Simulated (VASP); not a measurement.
Here is a VASP 6.6.1 calculation.

INCAR

```
SYSTEM = ThAs
PREC = Accurate
ENCUT = 520
EDIFF = 1E-7
ISMEAR = 0
SIGMA = 0.05
LREAL = .FALSE.
LASPH = .TRUE.
NELM = 100
ALGO = Normal
ISIF = 2
LWAVE = .FALSE.
LCHARG = .TRUE.
LELF = .TRUE.
LVHAR = .TRUE.
NBANDS = 25
```

KPOINTS

```
regular mesh
0
G
  8 8 4
  0 0 0
```

File POSCAR:

```
ThAs
1.0
    4.1762945168      0.0000000000      0.0000000000
    0.0000000000      4.1762945168      0.0000000000
    0.0000000000      0.0000000000      7.6689265902
Th As
2 2
Direct
    0.0000000000      0.5000000000      0.0000000000
    0.5000000000      0.0000000000      0.5000000000
    0.0000000000      0.0000000000      0.2500000000
    0.0000000000      0.0000000000      0.7500000000
```

Potentials or basis: VASP PAW LDA potentials, release 64 (Th, As).

Launch:

```console
$ cat potpaw_LDA.64/Th/POTCAR potpaw_LDA.64/As/POTCAR > POTCAR
$ mpirun -np 1 vasp_std > vasp.out
```

Problem. What does it give for the pressure?

Solution. 0.2 GPa.

Problem. Predict the band gap on the k mesh.

Solution. Zero (bands 17 and 18 overlap by 1.57 eV).

Caveat: spin-orbit coupling is left out, which moves the levels of the heavy elements.

The LDA single point behind this (4 atoms in its input) needed 1.8 min of wall time on one MPI rank of AMD EPYC 9R45 (Zen 5). The host was shared with other jobs.
